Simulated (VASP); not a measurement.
# Cd (P6_3/mmc) in VASP: single point with PBEsol

Aim: the single point of Cd with PBEsol.

All numbers are computed with VASP 6.6.1; they aren't measurements. Logs are shortened: lines on timing, memory, paths and dates and some standing lists are left out, and cuts for length are marked.

## Step 1: The cell of the first run

Symmetry: P6_3/mmc, No. 194, hexagonal system. Conventional cell: a = 2.979 Å, b = 2.979 Å, c = 5.786 Å, α = 90.00°, β = 90.00°, γ = 120.00°. Within 3.9 Å of Cd (site symmetry -6m2) lie 12 Cd at 2.98 to 3.37 Å.

## Step 2: Single point, PBEsol (zz strain of +3 %)

INCAR reads:

```
SYSTEM = Cd
PREC = Accurate ; ENCUT = 500
EDIFF = 1E-6 ; ISMEAR = -1
SIGMA = 0.05 ; LREAL = .FALSE.
LASPH = .TRUE. ; NELM = 120
ALGO = Normal ; ISIF = 2
LWAVE = .FALSE. ; LCHARG = .TRUE.
GGA = PS ; LELF = .TRUE.
LVHAR = .TRUE. ; NBANDS = 19
GGA_COMPAT = .FALSE.
```

KPOINTS reads:

```
regular mesh
0
G
  14 14 7
  0 0 0
```

POSCAR reads:

```
Cd
1.0
    2.9788725081      0.0000000000      0.0000000000
   -1.4894362540      2.5797792666      0.0000000000
    0.0000000000      0.0000000000      5.7861795000
Cd
2
Direct
    0.3333333333      0.6666666667      0.2500000000
    0.6666666667      0.3333333333      0.7500000000
```

Potentials or basis: VASP PAW PBE potentials, release 64 (Cd).

On the command line:

```
$ cat potpaw_PBE.64/Cd/POTCAR > POTCAR
$ mpirun -np 1 vasp_std > vasp.out
```

OUTCAR:

```text
SYSTEM = Cd
   PREC = Accurate
   ENCUT = 500
   EDIFF = 1E-6
   ISMEAR = -1
   LREAL = .FALSE.
   LASPH = .TRUE.
   NELM = 120
   ISIF = 2
   GGA = PS

 ion  position               nearest neighbor table
   1  0.333  0.667  0.250-   2 3.37   2 3.37   2 3.37   2 3.37   2 3.37   2 3.37
   2  0.667  0.333  0.750-   1 3.37   1 3.37   1 3.37   1 3.37   1 3.37   1 3.37

  LATTYP: Found a hexagonal cell.
 ALAT       =     2.9788725081
 C/A-ratio  =     1.9424058882

  Lattice vectors:

 A1 = (   2.9788725081,   0.0000000000,   0.0000000000)
 A2 = (  -1.4894362540,   2.5797792666,   0.0000000000)
 A3 = (   0.0000000000,   0.0000000000,   5.7861795000)

Analysis of symmetry for initial positions (statically):
=====================================================================
 Subroutine PRICEL returns:
 Original cell was already a primitive cell.

 Routine SETGRP: Setting up the symmetry group for a
 hexagonal supercell.

 Subroutine GETGRP returns: Found 24 space group operations
 (whereof 12 operations were pure point group operations)
 out of a pool of 24 trial point group operations.

The static configuration has the point symmetry D_3d.
 The point group associated with its full space group is D_6h.

Analysis of symmetry for dynamics (positions and initial velocities):
=====================================================================
 Subroutine PRICEL returns:
 Original cell was already a primitive cell.

 Routine SETGRP: Setting up the symmetry group for a
 hexagonal supercell.

 Subroutine GETGRP returns: Found 24 space group operations
 (whereof 12 operations were pure point group operations)
 out of a pool of 24 trial point group operations.

The dynamic configuration has the point symmetry D_3d.
 The point group associated with its full space group is D_6h.

 Subroutine INISYM returns: Found 24 space group operations
 (whereof 12 operations are pure point group operations),
 and found     1 'primitive' translations

----------------------------------------------------------------------------------------

                                     Primitive cell

  volume of cell :      44.4658

  direct lattice vectors                    reciprocal lattice vectors
     2.978872508  0.000000000  0.000000000     0.335697482  0.193815032  0.000000000
    -1.489436254  2.579779267  0.000000000     0.000000000  0.387630063  0.000000000
     0.000000000  0.000000000  5.786179500     0.000000000  0.000000000  0.172825610

[... 81 lines left out ...]
   ENCUT  =  500.0 eV  36.75 Ry    6.06 a.u.   5.43  5.43 10.55*2*pi/ulx,y,z
   NELM   =    120;   NELMIN=  2; NELMDL= -5     # of ELM steps
   EDIFF  = 0.1E-05   stopping-criterion for ELM
   LREAL  =      F    real-space projection
   EDIFFG = 0.1E-04   stopping-criterion for IOM
   NSW    =      0    number of steps for IOM
   IBRION =     -1    ionic relax: 0-MD 1-quasi-New 2-CG
   NFREE  =      0    steps in history (QN), initial steepest desc. (CG)
   ISIF   =      2    stress and relaxation
   ISYM   =      2    0-nonsym 1-usesym 2-fastsym
   POTIM  = 0.5000    time-step for ionic-motion
   TEBEG  =    0.0;   TEEND  =   0.0 temperature during run
   PSTRESS=    0.0 pullay stress
   NELECT =      24.0000    total number of electrons
   NUPDOWN=      -1.0000    fix difference up-down
   EMIN   =  10.00;   EMAX   =-10.00  energy-range for DOS
   EFERMI =   0.00;   METHOD = LEGACY
   ISMEAR =    -1;   SIGMA  =   0.05  broadening in eV -4-tet -1-fermi 0-gaus
   EFERMI_NEDOS =   21; number of points for ismear=-14 and -15
   IALGO  =     38    algorithm
   IMIX   =      4    mixing-type and parameters
     AMIX     =   0.40;   BMIX     =  1.00
     AMIX_MAG =   1.60;   BMIX_MAG =  1.00
  volume/ion in A,a.u.               =      22.23       150.04
  Fermi-wavevector in a.u.,A,eV,Ry     =   1.332917  2.518848 24.173034  1.776668
  Thomas-Fermi vector in A             =   2.461815
   LORBIT       =      0    0 simple, 1 ext, 2 COOP (PROOUT), +10 PAW based schemes
   GGA     = PS    functional components
   LHFCALC =     F    Hartree Fock is set to
   AEXX    =    0.0000 exact exchange contribution
   IVDW    =     0    specifies the selected vdW correction
   LEPSILON=     F    determine dielectric tensor
   LRPA    =     F    only Hartree local field effects (RPA)
 non-spin polarized calculation
  energy-cutoff  :      500.00
  volume of cell :       44.47
 maximum number of plane-waves:      1167
 NGX is ok and might be reduce to    24

 number of electron      23.9999997 magnetization

 Free energy of the ion-electron system (eV)
  ---------------------------------------------------
  ext. energy  EPLUGINS =         0.00000000
  ---------------------------------------------------
  free energy    TOTEN  =        -2.37277786 eV

  energy without entropy =       -2.36559053  energy(sigma->0) =       -2.36918420

 E-fermi :   2.6226     XC(G=0): -11.0452

 val. band max:        2.6188056982   @ k =   0.3571   0.2857   0.2857
 cond. band min:       2.6307088387   @ k =   0.3571   0.2143   0.1429
 fundamental gap:      0.0119031404
 Fermi energy:         2.6225776990

 k-point     1 :       0.0000    0.0000    0.0000
  band No.  band energies     occupation
      1      -7.1842      2.00000
      2      -6.9701      2.00000
      3      -6.5583      2.00000
      4      -6.5583      2.00000
      5      -6.5169      2.00000
      6      -6.5169      2.00000
[... 505 lines left out ...]
      6      -6.3164      2.00000
[... 11 lines left out ...]
     18       8.3219      0.00000
     19      10.4744      0.00000

 [... further k-points ...]

------------------------ aborting loop because EDIFF is reached ----------------------------------------

  FORCE on cell =-STRESS in cart. coord.  units (eV):
  Direction    XX          YY          ZZ          XY          YZ          ZX
  --------------------------------------------------------------------------------------
  -------------------------------------------------------------------------------------
  Total       -0.5350848     -0.5350848     -0.6768857     -0.0000000      0.0000000      0.0000000
  in kB      -19.2799924    -19.2799924    -24.3893122     -0.0000000      0.0000000      0.0000000
  external PRESSURE =     -20.9830990 kB  Pullay stress =       0.0000000 kB

 VOLUME and BASIS-vectors are now :
 -----------------------------------------------------------------------------
  energy-cutoff  :      500.00
  volume of cell :       44.47
      direct lattice vectors                 reciprocal lattice vectors
     2.978872508  0.000000000  0.000000000     0.335697482  0.193815032  0.000000000
    -1.489436254  2.579779267  0.000000000     0.000000000  0.387630063  0.000000000
     0.000000000  0.000000000  5.786179500     0.000000000  0.000000000  0.172825610

 POSITION                                       TOTAL-FORCE (eV/Angst)
 -----------------------------------------------------------------------------------
     -0.00000      1.71985      1.44654        -0.000000      0.000000      0.000000
      1.48944      0.85993      4.33963         0.000000      0.000000      0.000000
 -----------------------------------------------------------------------------------
    total drift:                               -0.000000      0.000000      0.000000

  FREE ENERGIE OF THE ION-ELECTRON SYSTEM (eV)
  ---------------------------------------------------
  free  energy   TOTEN  =        -2.3727778649 eV

  energy  without entropy=       -2.3655905295  energy(sigma->0) =       -2.36918420
```

OSZICAR:

```text
N       E                     dE             d eps       ncg     rms          rms(c)
DAV:   1     0.171536951586E+03    0.17154E+03   -0.12790E+04  3656   0.122E+03
DAV:   2     0.139762267603E+01   -0.17014E+03   -0.16409E+03  3816   0.328E+02
DAV:   3    -0.253460868886E+01   -0.39322E+01   -0.39247E+01  4191   0.570E+01
DAV:   4    -0.254119105596E+01   -0.65824E-02   -0.65820E-02  4016   0.222E+00
DAV:   5    -0.254121196840E+01   -0.20912E-04   -0.20912E-04  4026   0.120E-01    0.410E+00
DAV:   6    -0.238495305398E+01    0.15626E+00   -0.37296E-01  3984   0.734E+00    0.334E+00
DAV:   7    -0.237443438899E+01    0.10519E-01   -0.27505E-02  4015   0.149E+00    0.187E+00
DAV:   8    -0.237273725714E+01    0.16971E-02   -0.32424E-03  3882   0.681E-01    0.854E-02
DAV:   9    -0.237275562499E+01   -0.18368E-04   -0.39384E-05  4039   0.637E-02    0.413E-02
DAV:  10    -0.237277800764E+01   -0.22383E-04   -0.17667E-05  3953   0.447E-02    0.346E-03
DAV:  11    -0.237277786493E+01    0.14271E-06   -0.91220E-08  2208   0.281E-03
   1 F= -.23727779E+01 E0= -.23691842E+01  d E =-.718734E-02
```

stdout:

```text
POSCAR found type information on POSCAR Cd
 POSCAR found :  1 types and       2 ions
 scaLAPACK will be used
 -----------------------------------------------------------------------------
|                                                                             |
|                                                                             |
|     You enforced a specific xc type in the INCAR file but a different       |
|     I HOPE YOU KNOW WHAT YOU ARE DOING!                                     |
|                                                                             |
 -----------------------------------------------------------------------------

 LDA part: xc-table for (Slater+PW92), standard interpolation
 POSCAR, INCAR and KPOINTS ok, starting setup
 FFT: planning ... GRIDC
 FFT: planning ... GRID_SOFT
 FFT: planning ... GRID
 WAVECAR not read
 entering main loop
```

It took 38 s on 1 thread of Intel Xeon 8481C, shared host; peak memory 0.2 GiB.

Results:

```yaml
Free_energy: -2.3728 eV
Pressure: -2.1 GPa
Band_gap_on_the_k_mesh: zero (bands 12 and 13 overlap by 4.46 eV)
```

Stress tensor (GPa, compression positive):
```
-1.93  0.00  0.00
 0.00 -1.93  0.00
 0.00  0.00 -2.44
```

Levels at points of the mesh, in eV from the Fermi level:
| k point | band 10 | band 11 | band 12 | band 13 | band 14 | band 15 |
| --- | --- | --- | --- | --- | --- | --- |
| (0.00, 0.00, 0.00) | -8.43 | -8.43 | -3.40 | -3.07 | 9.58 | 13.83 |
| (0.50, 0.00, 0.00) | -8.12 | -2.24 | -1.75 | 1.73 | 2.85 | 2.95 |

Caveat: the cell differs from its parent crystal (zz strain of +3 %); the PAW data sets were made with another functional, which shifts forces and pressure a little.
